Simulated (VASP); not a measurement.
Ru: single point with r2SCAN

Crystal: Ru.

```
Ru
1.0
     2.41514    0.00000    0.00000
    -1.20757    2.09157    0.00000
     0.00000    0.00000    3.84675
Ru
2
Direct
  0.33333 0.66667 0.25000
  0.66667 0.33333 0.75000
```

| Property | Result |
| --- | --- |
| Program | VASP 6.6.1 |
| Task | single point |
| Functional | r2SCAN |
| Potentials or basis | VASP PAW PBE potentials, release 64 (Ru_sv) |
| Cutoff | 620 eV |
| k mesh | 16 × 16 × 9 |
| Occupations | fermi-dirac, width 0.08 eV |
| Spin | no spin polarisation |

```
Pressure               : 239.0 GPa
Band gap on the k mesh : zero (bands 16 and 17 overlap by 5.61 eV)
```

Levels at points of the mesh, in eV from the Fermi level:
```csv
k point,band 14,band 15,band 16,band 17,band 18,band 19
"(0.00, 0.00, 0.00)",-3.42,-3.42,-2.44,-2.44,1.80,1.80
"(0.50, 0.00, 0.00)",-2.49,-2.22,2.48,3.21,3.25,6.72
```

It took 3 min on 1 thread of AMD EPYC 7R13 Processor (Zen 3), with other jobs on the host, peak memory 0.16 GiB.

Caveat: the cell stands under pressure; the PAW data sets were made with another functional, which shifts forces and pressure a little.
